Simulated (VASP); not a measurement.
# Ga4As3P (I-42m) in VASP: single point with r2SCAN

Aim: the single point of Ga4As3P with r2SCAN.

Everything below comes from runs of VASP 6.6.1. Logs are shortened: lines on timing, memory, paths and dates and some standing lists are left out, and cuts for length are marked.

## (1) The cell of the first run

Symmetry: I-42m, No. 121, tetragonal system. The conventional cell has a = 5.612 Å, b = 5.612 Å, c = 11.221 Å, α = 90.00°, β = 90.00°, γ = 90.00°. Within 3.1 Å of P (site symmetry -42m) lie 4 Ga at 2.38 Å. Ga (site symmetry m) has 1 P at 2.38 Å and 3 As at 2.44 to 2.46 Å within 3.1 Å. As (site symmetry -4) has 4 Ga at 2.44 Å within 3.2 Å. Within 3.2 Å of As (site symmetry -42m) lie 4 Ga at 2.46 Å.

## (2) Single point, r2SCAN

Contents of POSCAR:

```
Ga4As3P
1.0
   -2.8058871120      2.8058871120      5.6106343001
    2.8058871120     -2.8058871120      5.6106343001
    2.8058871120      2.8058871120     -5.6106343001
P Ga As
1 4 3
Direct
    0.0000000000      0.0000000000      0.0000000000
    0.6333247871      0.6333247871      0.5123560538
    0.8790312667      0.3666752129      0.0000000000
    0.1209687333      0.1209687333      0.4876439462
    0.3666752129      0.8790312667      0.0000000000
    0.2500000000      0.7500000000      0.5000000000
    0.5000000000      0.5000000000      0.0000000000
    0.7500000000      0.2500000000      0.5000000000
```

Contents of INCAR.step1:

```
PREC = Accurate
ENCUT = 520
ISMEAR = 0
SIGMA = 0.01
LREAL = False
LASPH = True
NELM = 60
NBANDS = 46
GGA = PE
ALGO = Normal
EDIFF = 1E-4
LWAVE = True
LCHARG = False
```

Contents of INCAR.step2:

```
PREC = Accurate
ENCUT = 520
EDIFF = 1E-6
ISMEAR = 0
SIGMA = 0.01
LREAL = False
LASPH = True
NELM = 60
ALGO = Normal
ISIF = 2
LWAVE = False
LCHARG = True
METAGGA = R2SCAN
LMIXTAU = True
LELF = True
LVHAR = True
NBANDS = 46
ISTART = 1
```

Contents of KPOINTS:

```
Automatic mesh
0
Gamma
  6 6 6
```

Potentials or basis: VASP PAW PBE potentials, release 64 (P, Ga_d, As).

The run is started by

```
> cat potpaw_PBE.64/P/POTCAR potpaw_PBE.64/Ga_d/POTCAR potpaw_PBE.64/As/POTCAR > POTCAR
> cp INCAR.step1 INCAR
> mpirun -np 1 vasp_std > vasp.out
> cp INCAR.step2 INCAR
> mpirun -np 1 vasp_std > vasp.out
```

OUTCAR:

```text
PREC = Accurate
   ENCUT = 520
   EDIFF = 1E-6
   ISMEAR = 0
   LREAL = False
   LASPH = True
   NELM = 60
   ISIF = 2
   METAGGA = R2SCAN
   ISTART = 1

 ion  position               nearest neighbor table
   1  0.000  0.000  0.000-   2 2.38   3 2.38   4 2.38   5 2.38
   2  0.633  0.633  0.512-   1 2.38   6 2.44   8 2.44   7 2.46
   3  0.879  0.367  0.000-   1 2.38   6 2.44   8 2.44   7 2.46
   4  0.121  0.121  0.488-   1 2.38   6 2.44   8 2.44   7 2.46
   5  0.367  0.879  0.000-   1 2.38   8 2.44   6 2.44   7 2.46
   6  0.250  0.750  0.500-   2 2.44   4 2.44   5 2.44   3 2.44
   7  0.500  0.500  0.000-   2 2.46   3 2.46   5 2.46   4 2.46
   8  0.750  0.250  0.500-   2 2.44   3 2.44   4 2.44   5 2.44

  LATTYP: Found a body centered tetragonal cell.
 ALAT       =     5.6117742240
 C/A-ratio  =     1.9995937385

  Lattice vectors:

 A1 = (  -2.8058871120,   2.8058871120,   5.6106343001)
 A2 = (   2.8058871120,  -2.8058871120,   5.6106343001)
 A3 = (   2.8058871120,   2.8058871120,  -5.6106343001)

Analysis of symmetry for initial positions (statically):
=====================================================================
 Subroutine PRICEL returns:
 Original cell was already a primitive cell.

 Routine SETGRP: Setting up the symmetry group for a
 body centered tetragonal supercell.

 Subroutine GETGRP returns: Found  8 space group operations
 (whereof  8 operations were pure point group operations)
 out of a pool of 16 trial point group operations.

The static configuration has the point symmetry D_2d.

Analysis of symmetry for dynamics (positions and initial velocities):
=====================================================================
 Subroutine PRICEL returns:
 Original cell was already a primitive cell.

 Routine SETGRP: Setting up the symmetry group for a
 body centered tetragonal supercell.

 Subroutine GETGRP returns: Found  8 space group operations
 (whereof  8 operations were pure point group operations)
 out of a pool of 16 trial point group operations.

The dynamic configuration has the point symmetry D_2d.

 Subroutine INISYM returns: Found  8 space group operations
 (whereof  8 operations are pure point group operations),
 and found     1 'primitive' translations

----------------------------------------------------------------------------------------

                                     Primitive cell

  volume of cell :     176.6902

  direct lattice vectors                    reciprocal lattice vectors
    -2.805887112  2.805887112  5.610634300     0.000000000  0.178196763  0.089116484
     2.805887112 -2.805887112  5.610634300     0.178196763  0.000000000  0.089116484
     2.805887112  2.805887112 -5.610634300     0.178196763  0.178196763  0.000000000

  length of vectors
     6.872060988  6.872060988  6.872060988     0.199238134  0.199238134  0.252008279

  position of ions in fractional coordinates (direct lattice)
     0.000000000  0.000000000  0.000000000
     0.633324787  0.633324787  0.512356054
     0.879031267  0.366675213  0.000000000
     0.120968733  0.120968733  0.487643946
     0.366675213  0.879031267  0.000000000
     0.250000000  0.750000000  0.500000000
     0.500000000  0.500000000  0.000000000
     0.750000000  0.250000000  0.500000000

  ion indices of the primitive-cell ions
   primitive index   ion index
                 1           1
                 2           2
                 3           3
                 4           4
                 5           5
                 6           6
                 7           7
                 8           8

----------------------------------------------------------------------------------------

 KPOINTS: Automatic mesh

Automatic generation of k-mesh.
 Grid dimensions read from file:
 generate k-points for:    6    6    6

 Generating k-lattice:

  Cartesian coordinates                     Fractional coordinates (reciprocal lattice)
     0.000000000  0.029699460  0.014852747     0.166666667  0.000000000  0.000000000
     0.029699460  0.000000000  0.014852747     0.000000000  0.166666667  0.000000000
     0.029699460  0.029699460  0.000000000     0.000000000  0.000000000  0.166666667

  Length of vectors
     0.033206356  0.033206356  0.042001380

  Shift w.r.t. Gamma in fractional coordinates (k-lattice)
     0.000000000  0.000000000  0.000000000

 Subroutine IBZKPT returns following result:
 ===========================================

 Found     30 irreducible k-points:

 Following reciprocal coordinates:
            Coordinates               Weight
  0.000000  0.000000  0.000000      1.000000
  0.166667  0.000000 -0.000000      8.000000
  0.333333  0.000000 -0.000000      8.000000
  0.500000  0.000000 -0.000000      4.000000
  0.166667  0.166667 -0.000000      8.000000
  0.333333  0.166667 -0.000000     16.000000
[... 16 lines left out ...]
 -0.333333 -0.333333  0.166667      8.000000
 -0.166667 -0.333333  0.166667      8.000000
 [... further k-points ...]
   k-points           NKPTS =     30   k-points in BZ     NKDIM =     30   number of bands    NBANDS=     46
   number of dos      NEDOS =    301   number of ions     NIONS =      8
   total plane-waves  NPLWV = 157464
   dimension x,y,z NGX =    54 NGY =   54 NGZ =   54
   dimension x,y,z NGXF=   108 NGYF=  108 NGZF=  108
   ions per type =               1   4   3
   NGX,Y,Z   is equivalent  to a cutoff of  13.06, 13.06, 13.06 a.u.
   NGXF,Y,Z  is equivalent  to a cutoff of  26.13, 26.13, 26.13 a.u.
 SYSTEM =  unknown system
   PREC   = accura    normal or accurate (medium, high low for compatibility)
   ISTART =      1    job   : 0-new  1-cont  2-samecut
   ICHARG =      0    charge: 1-file 2-atom 10-const
   ISPIN  =      1    spin polarized calculation?
   LNONCOLLINEAR =      F non collinear calculations
   LSORBIT =      F    spin-orbit coupling
   LASPH  =      T    aspherical Exc in radial PAW
   ENCUT  =  520.0 eV  38.22 Ry    6.18 a.u.  12.78 12.78 12.78*2*pi/ulx,y,z
   NELM   =     60;   NELMIN=  2; NELMDL=  0     # of ELM steps
   EDIFF  = 0.1E-05   stopping-criterion for ELM
   LREAL  =      F    real-space projection
   EDIFFG = 0.1E-04   stopping-criterion for IOM
   NSW    =      0    number of steps for IOM
   IBRION =     -1    ionic relax: 0-MD 1-quasi-New 2-CG
   NFREE  =      0    steps in history (QN), initial steepest desc. (CG)
   ISIF   =      2    stress and relaxation
   ISYM   =      2    0-nonsym 1-usesym 2-fastsym
   POTIM  = 0.5000    time-step for ionic-motion
   TEBEG  =    0.0;   TEEND  =   0.0 temperature during run
   PSTRESS=    0.0 pullay stress
   NELECT =      72.0000    total number of electrons
   NUPDOWN=      -1.0000    fix difference up-down
   EMIN   =  10.00;   EMAX   =-10.00  energy-range for DOS
   EFERMI =   0.00;   METHOD = LEGACY
   ISMEAR =     0;   SIGMA  =   0.01  broadening in eV -4-tet -1-fermi 0-gaus
   EFERMI_NEDOS =   21; number of points for ismear=-14 and -15
   IALGO  =     38    algorithm
   IMIX   =      4    mixing-type and parameters
     AMIX     =   0.40;   BMIX     =  1.00
     AMIX_MAG =   1.60;   BMIX_MAG =  1.00
  volume/ion in A,a.u.               =      22.09       149.05
  Fermi-wavevector in a.u.,A,eV,Ry     =   1.213710  2.293579 20.042629  1.473092
  Thomas-Fermi vector in A             =   2.349153
   LORBIT       =      0    0 simple, 1 ext, 2 COOP (PROOUT), +10 PAW based schemes
   METAGGA = R2SCAN    functional components
   LHFCALC =     F    Hartree Fock is set to
   AEXX    =    0.0000 exact exchange contribution
   IVDW    =     0    specifies the selected vdW correction
   LEPSILON=     F    determine dielectric tensor
   LRPA    =     F    only Hartree local field effects (RPA)
 non-spin polarized calculation
 Gauss-broadening in eV      SIGMA  =   0.01
  energy-cutoff  :      520.00
  volume of cell :      176.69
 maximum number of plane-waves:      4784
 NGX is ok and might be reduce to    54
   NGX = 25   NGY = 25   NGZ = 25

 number of electron      72.0000011 magnetization

 Free energy of the ion-electron system (eV)
  ---------------------------------------------------
  ext. energy  EPLUGINS =         0.00000000
  ---------------------------------------------------
  free energy    TOTEN  =      -102.60440697 eV

  energy without entropy =     -102.60440697  energy(sigma->0) =     -102.60440697

 E-fermi :   3.8877     XC(G=0): -10.3072

 val. band max:        3.8215707638   @ k =   0.0000   0.0000   0.0000
 cond. band min:       5.0959193027   @ k =   0.0000   0.0000   0.0000
 fundamental gap:      1.2743485389
 Fermi energy:         3.8876591797

 k-point     1 :       0.0000    0.0000    0.0000
  band No.  band energies     occupation
      1     -11.4725      2.00000
      2     -11.4602      2.00000
      3     -11.4567      2.00000
      4     -11.3507      2.00000
      5     -11.3506      2.00000
      6     -11.3506      2.00000
[... 38 lines left out ...]
     45       8.9048      0.00000
     46       8.9097      0.00000

 k-point     2 :       0.1667    0.0000   -0.0000
  band No.  band energies     occupation
      1     -11.4680      2.00000
      2     -11.4582      2.00000
      3     -11.4543      2.00000
      4     -11.3633      2.00000
      5     -11.3475      2.00000
      6     -11.3463      2.00000
[... 38 lines left out ...]
     45       8.6472      0.00000
     46       9.5093      0.00000

 k-point     3 :       0.3333    0.0000   -0.0000
  band No.  band energies     occupation
      1     -11.4586      2.00000
      2     -11.4529      2.00000
      3     -11.4444      2.00000
      4     -11.3923      2.00000
      5     -11.3389      2.00000
      6     -11.3360      2.00000
[... 38 lines left out ...]
     45       9.4087      0.00000
     46       9.6494      0.00000

 k-point     4 :       0.5000    0.0000   -0.0000
  band No.  band energies     occupation
      1     -11.4542      2.00000
      2     -11.4492      2.00000
      3     -11.4274      2.00000
      4     -11.4182      2.00000
      5     -11.3291      2.00000
      6     -11.3274      2.00000
[... 920 lines left out ...]
     45       8.9096      0.00000
     46       9.3591      0.00000

 k-point    23 :      -0.3333   -0.3333    0.1667
  band No.  band energies     occupation
      1     -11.4637      2.00000
      2     -11.4595      2.00000
      3     -11.4450      2.00000
      4     -11.3964      2.00000
      5     -11.3382      2.00000
      6     -11.3360      2.00000
[... 38 lines left out ...]
     45       9.2869      0.00000
     46       9.8855      0.00000

 k-point    24 :      -0.1667   -0.3333    0.1667
  band No.  band energies     occupation
      1     -11.4647      2.00000
      2     -11.4606      2.00000
      3     -11.4551      2.00000
      4     -11.3793      2.00000
      5     -11.3436      2.00000
      6     -11.3407      2.00000
[... 38 lines left out ...]
     45       8.6249      0.00000
     46       9.3347      0.00000

 [... further k-points ...]

------------------------ aborting loop because EDIFF is reached ----------------------------------------

  FORCE on cell =-STRESS in cart. coord.  units (eV):
  Direction    XX          YY          ZZ          XY          YZ          ZX
  --------------------------------------------------------------------------------------
  -------------------------------------------------------------------------------------
  Total        0.0864491      0.0864491      0.1044819      0.0000000     -0.0000000      0.0000000
  in kB        0.7838969      0.7838969      0.9474132      0.0000000     -0.0000000      0.0000000
  external PRESSURE =       0.8384024 kB  Pullay stress =       0.0000000 kB

 VOLUME and BASIS-vectors are now :
 -----------------------------------------------------------------------------
  energy-cutoff  :      520.00
  volume of cell :      176.69
      direct lattice vectors                 reciprocal lattice vectors
    -2.805887112  2.805887112  5.610634300     0.000000000  0.178196763  0.089116484
     2.805887112 -2.805887112  5.610634300     0.178196763  0.000000000  0.089116484
     2.805887112  2.805887112 -5.610634300     0.178196763  0.178196763  0.000000000

 POSITION                                       TOTAL-FORCE (eV/Angst)
 -----------------------------------------------------------------------------------
      0.00000      0.00000      0.00000         0.000000      0.000000     -0.000000
      1.43761      1.43761      4.23207         0.003606      0.003606      0.003518
     -1.43761      1.43761      6.98920        -0.003606      0.003606     -0.003518
      1.36827      1.36827     -1.37857        -0.003606     -0.003606      0.003518
      1.43761     -1.43761      6.98920         0.003606     -0.003606     -0.003518
      2.80589      0.00000      2.80532         0.000000      0.000000      0.000000
      0.00000      0.00000      5.61063        -0.000000      0.000000      0.000000
      0.00000      2.80589      2.80532        -0.000000      0.000000     -0.000000
 -----------------------------------------------------------------------------------
    total drift:                               -0.000727     -0.000727     -0.000641

  FREE ENERGIE OF THE ION-ELECTRON SYSTEM (eV)
  ---------------------------------------------------
  free  energy   TOTEN  =      -102.6044069657 eV

  energy  without entropy=     -102.6044069657  energy(sigma->0) =     -102.60440697
```

Run time: 21 min. Hardware: 1 thread of Intel Xeon Platinum 8488C (Sapphire Rapids), shared host; peak memory 0.55 GiB.

What came out:

```yaml
Free_energy: -102.6044 eV
Pressure: 0.1 GPa
Largest_force: 0.006 eV/Å
Band_gap_on_the_k_mesh: 1.27 eV
```

Forces in eV/Å, atoms in the order of the input:
```
P    0.000  0.000  0.000
Ga   0.004  0.004  0.004
Ga  -0.004  0.004 -0.004
Ga  -0.004 -0.004  0.004
Ga   0.004 -0.004 -0.004
As   0.000  0.000  0.000
As   0.000  0.000  0.000
As   0.000  0.000  0.000
```

Levels at points of the mesh, in eV from the valence-band top:
```
           k point  band 32  band 33  band 34  band 35  band 36  band 37  band 38  band 39  band 40  band 41
(0.00, 0.00, 0.00)    -2.76    -2.76     0.00     0.00     0.00     1.27     1.79     1.97     4.05     4.05
(0.50, 0.00, 0.00)    -2.48    -2.35    -2.29    -1.44    -1.20     3.36     3.45     3.64     3.80     4.02
(0.50, 0.50, 0.00)    -1.32    -1.18    -1.12    -1.09    -1.03     1.49     1.51     3.06     3.31     4.85
(0.50, 0.50, 0.50)    -2.71    -1.84    -1.84    -1.61    -1.61     1.67     1.88     1.99     1.99     2.21
```

Caveat: the PAW data sets were made with another functional, which shifts forces and pressure a little. A k mesh can miss the band edges.
